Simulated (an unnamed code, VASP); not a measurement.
## Two plane-wave programs on C

```
C
1.0
     1.78340   -1.78340    0.00000
     1.78340    0.00000   -1.78340
     7.66862    6.59858    7.13360
C
12
Direct
  0.58541 0.66667 0.27087
  0.96874 0.00000 0.10420
  0.20207 0.33333 0.43753
  0.43541 0.66667 0.77087
  0.81874 0.00000 0.60420
  0.05207 0.33333 0.93753
  0.54791 0.66667 0.39587
  0.93124 0.00000 0.22920
  0.16457 0.33333 0.56253
  0.39791 0.66667 0.89587
  0.78124 0.00000 0.72920
  0.31457 0.33333 0.06253
```

Alike in both runs: task single point; functional LDA; k mesh 10 × 10 × 2; occupations gaussian, width 0.05 eV; no spin polarisation.

|  | VASP | unnamed code |
| --- | --- | --- |
| version | VASP 6.6.1 | unnamed code |
| potentials or method | VASP PAW LDA potentials, release 64 (C) | scalar-relativistic, plane waves, PAW |
| plane-wave cutoff (eV) | 520 | 420 |
| valence electrons in the cell | 48 | 48 |

```tsv
	VASP	unnamed code	unnamed code less VASP
gap on the k mesh at the Fermi level (eV)	0.99	0.99	+0.001
least direct gap on the mesh (eV)	2.59	2.60	+0.011
pressure (GPa)	-10.7	-12.1	-1.44
traceless stress, the component that is largest in VASP (GPa)	-22.24	-22.26	-0.016
rms of the force components (eV/Å)	1.128	1.132	+0.0040
```

LDA's correlation is that of Perdew and Zunger in VASP and of Perdew and Wang (1992) in the unnamed code. Atom by atom the forces differ by 0.007 eV/Å (rms over components).

Cost of the runs:

- unnamed code: 3.4 s of wall time on 2 threads of an Intel Xeon 6975P-C (Granite Rapids), started by `dft run input.yaml --threads 2 --pin off --max-ram 5120MiB --backend cpu --events-out ev --progress --plain --runs-dir out`.

Each time is that of a single run on a shared host, so it is rough. A run may also have computed things that aren't shown. The unnamed code was a development build. These times show the scale of the cost.
